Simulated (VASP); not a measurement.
# VN2 (I4/mcm) in VASP: a series of runs, part 2 of 2

VASP 6.6.1. Earlier steps stand in the parts before.

### 4 Single point, PBEsol (strain -0.025 along x and y, -0.025 along z)

INCAR

```
PREC = Accurate
ENCUT = 520
EDIFF = 1E-6
ISMEAR = 0
SIGMA = 0.15
LREAL = False
LASPH = True
NELM = 60
ALGO = Normal
ISIF = 2
LWAVE = False
LCHARG = False
GGA = PS
NBANDS = 32
```

KPOINTS

```
Automatic mesh
0
Gamma
  16 16 16
```

POSCAR

```
VN2
1.0
   -2.0770645402      2.0770645402      2.3938994250
    2.0770645402     -2.0770645402      2.3938994250
    2.0770645402      2.0770645402     -2.3938994250
V N
2 4
Direct
    0.2500000000      0.2500000000      0.0000000000
    0.7500000000      0.7500000000      0.0000000000
    0.1142608421      0.6142608421      0.7285216842
    0.6142608421      0.8857391579      0.5000000000
    0.8857391579      0.3857391579      0.2714783159
    0.3857391579      0.1142608421      0.5000000000
```

Potentials or basis: VASP PAW PBE potentials, release 64 (V_sv, N).

Run with:

```bash
$ cat potpaw_PBE.64/V_sv/POTCAR potpaw_PBE.64/N/POTCAR > POTCAR
$ mpirun -np 1 vasp_std > vasp.out
```

OUTCAR:

```text
PREC = Accurate
   ENCUT = 520
   EDIFF = 1E-6
   ISMEAR = 0
   LREAL = False
   LASPH = True
   NELM = 60
   ISIF = 2
   GGA = PS

 ion  position               nearest neighbor table
   1  0.250  0.250  0.000-   5 2.06   3 2.06   6 2.06   6 2.06   4 2.06   4 2.06   3 2.06   5 2.06
                             2 2.39   2 2.39
   2  0.750  0.750  0.000-   5 2.06   3 2.06   4 2.06   4 2.06   6 2.06   6 2.06   3 2.06   5 2.06
                             1 2.39   1 2.39
   3  0.114  0.614  0.729-   5 1.34   1 2.06   2 2.06   2 2.06   1 2.06
   4  0.614  0.886  0.500-   6 1.34   2 2.06   1 2.06   2 2.06   1 2.06
   5  0.886  0.386  0.271-   3 1.34   2 2.06   1 2.06   2 2.06   1 2.06
   6  0.386  0.114  0.500-   4 1.34   1 2.06   2 2.06   1 2.06   2 2.06

  LATTYP: Found a body centered tetragonal cell.
 ALAT       =     4.1541290804
 C/A-ratio  =     1.1525397399

  Lattice vectors:

 A1 = (  -2.0770645402,   2.0770645402,   2.3938994250)
 A2 = (   2.0770645402,  -2.0770645402,   2.3938994250)
 A3 = (   2.0770645402,   2.0770645402,  -2.3938994250)

Analysis of symmetry for initial positions (statically):
=====================================================================
 Subroutine PRICEL returns:
 Original cell was already a primitive cell.

 Routine SETGRP: Setting up the symmetry group for a
 body centered tetragonal supercell.

 Subroutine GETGRP returns: Found 16 space group operations
 (whereof  8 operations were pure point group operations)
 out of a pool of 16 trial point group operations.

The static configuration has the point symmetry C_4h.
 The point group associated with its full space group is D_4h.

Analysis of symmetry for dynamics (positions and initial velocities):
=====================================================================
 Subroutine PRICEL returns:
 Original cell was already a primitive cell.

 Routine SETGRP: Setting up the symmetry group for a
[... 136 lines left out ...]
  volume/ion in A,a.u.               =       6.89        46.46
  Fermi-wavevector in a.u.,A,eV,Ry     =   1.696832  3.206547 39.174417  2.879238
  Thomas-Fermi vector in A             =   2.777623
   LORBIT       =      0    0 simple, 1 ext, 2 COOP (PROOUT), +10 PAW based schemes
   GGA     = PS    functional components
   LHFCALC =     F    Hartree Fock is set to
   AEXX    =    0.0000 exact exchange contribution
   IVDW    =     0    specifies the selected vdW correction
   LEPSILON=     F    determine dielectric tensor
   LRPA    =     F    only Hartree local field effects (RPA)
 non-spin polarized calculation
 Gauss-broadening in eV      SIGMA  =   0.15
  energy-cutoff  :      520.00
  volume of cell :       41.31
 maximum number of plane-waves:      1136
   NGX = 15   NGY = 15   NGZ = 15

 number of electron      45.9999993 magnetization

 Free energy of the ion-electron system (eV)
  ---------------------------------------------------
  ext. energy  EPLUGINS =         0.00000000
  ---------------------------------------------------
  free energy    TOTEN  =       -56.66043936 eV

  energy without entropy =      -56.63872711  energy(sigma->0) =      -56.64958323

 E-fermi :  13.2151     XC(G=0): -14.5284

 val. band max:       13.2137049241   @ k =   0.3125   0.2500   0.0000
 cond. band min:      13.2172464170   @ k =   0.2500   0.2500   0.1875
 fundamental gap:      0.0035414928
 Fermi energy:        13.2151293080

 k-point     1 :       0.0000    0.0000    0.0000
  band No.  band energies     occupation
      1     -52.1966      2.00000
      2     -51.9359      2.00000
      3     -26.6104      2.00000
      4     -26.1682      2.00000
      5     -26.1682      2.00000
      6     -26.1555      2.00000
[... 829 lines left out ...]
     31      16.0114      0.00000
     32      18.2536      0.00000

 [... further k-points ...]

------------------------ aborting loop because EDIFF is reached ----------------------------------------

  FORCE on cell =-STRESS in cart. coord.  units (eV):
  Direction    XX          YY          ZZ          XY          YZ          ZX
  --------------------------------------------------------------------------------------
  -------------------------------------------------------------------------------------
  Total        9.0487623      9.0487623      7.7958462      0.0000000      0.0000000      0.0000000
  in kB      350.9408201    350.9408201    302.3486059      0.0000000      0.0000000      0.0000000
  external PRESSURE =     334.7434154 kB  Pullay stress =       0.0000000 kB

 VOLUME and BASIS-vectors are now :
 -----------------------------------------------------------------------------
  energy-cutoff  :      520.00
  volume of cell :       41.31
      direct lattice vectors                 reciprocal lattice vectors
    -2.077064540  2.077064540  2.393899425     0.000000000  0.240724345  0.208864247
     2.077064540 -2.077064540  2.393899425     0.240724345  0.000000000  0.208864247
     2.077064540  2.077064540 -2.393899425     0.240724345  0.240724345  0.000000000

 POSITION                                       TOTAL-FORCE (eV/Angst)
 -----------------------------------------------------------------------------------
      0.00000      0.00000      1.19695         0.000000     -0.000000      0.000000
      0.00000      0.00000      3.59085         0.000000     -0.000000      0.000000
      2.55172      0.47465      0.00000         0.517174      0.517174      0.000000
      1.60241      0.47465      2.39390        -0.517174      0.517174      0.000000
     -0.47465      1.60241      2.39390        -0.517174     -0.517174     -0.000000
      0.47465      1.60241      0.00000         0.517174     -0.517174      0.000000
 -----------------------------------------------------------------------------------
    total drift:                               -0.000000     -0.000000      0.000000

  FREE ENERGIE OF THE ION-ELECTRON SYSTEM (eV)
  ---------------------------------------------------
  free  energy   TOTEN  =       -56.6604393565 eV

  energy  without entropy=      -56.6387271094  energy(sigma->0) =      -56.64958323
```

stdout:

```text
POSCAR found type information on POSCAR V N
 POSCAR found :  2 types and       6 ions
 scaLAPACK will be used
 -----------------------------------------------------------------------------
|                                                                             |
|                                                                             |
|     You enforced a specific xc type in the INCAR file but a different       |
|     I HOPE YOU KNOW WHAT YOU ARE DOING!                                     |
|                                                                             |
 -----------------------------------------------------------------------------

 LDA part: xc-table for (Slater+PW92), standard interpolation
 POSCAR, INCAR and KPOINTS ok, starting setup
 FFT: planning ... GRIDC
 FFT: planning ... GRID_SOFT
 FFT: planning ... GRID
 WAVECAR not read
 entering main loop
```

It took 3.5 min on 1 thread of Intel Xeon Platinum 8559C (Emerald Rapids), shared host; peak memory 0.44 GiB.

Results:

* Free energy: -56.6604 eV
* Pressure: 33.5 GPa
* Largest force: 0.731 eV/Å
* Band gap on the k mesh: zero (bands 23 and 24 overlap by 0.44 eV)

Forces in eV/Å, atoms in the order of the input:
```
V    0.000  0.000  0.000
V    0.000  0.000  0.000
N    0.517  0.517  0.000
N   -0.517  0.517  0.000
N   -0.517 -0.517  0.000
N    0.517 -0.517  0.000
```

Stress tensor (GPa, compression positive):
```
35.09  0.00  0.00
 0.00 35.09  0.00
 0.00  0.00 30.23
```

Caveat: the cell differs from its parent crystal (strain -0.025 along x and y, -0.025 along z); the cell stands under pressure; the PAW data sets were made with another functional, which shifts forces and pressure a little; the run has no spin polarisation.

### 5 Overview

| cell | gap on the mesh (eV) | pressure (GPa) | largest force (eV/Å) |
| --- | --- | --- | --- |
| a = 3.751 Å, angles 112.7, 112.7, 103.1°, 6 atoms | none | 46.2 | 0.79 |
| a = 3.811 Å, angles 115.9, 115.9, 97.3°, 6 atoms | none | 38.7 | 1.39 |
| a = 3.789 Å, angles 113.5, 113.5, 101.6°, 6 atoms | none | 33.5 | 0.73 |

Alike in all rows: task single point; level PBEsol; potentials or basis VASP PAW PBE potentials, release 64 (V_sv, N); no spin polarisation; k mesh 16 × 16 × 16; cutoff (eV) 520; smearing gaussian 0.15 eV.

Caveats: the PAW data sets were made with another functional, which shifts forces and pressure a little; the run has no spin polarisation; the stress differs along the axes, from 42 to 54 GPa (at least some runs); the stress differs along the axes, from 7 to 54 GPa (at least some runs); the cell stands under pressure (at least some runs).

Total energies depend on the potentials used, so only differences within one code and one set of settings carry meaning.
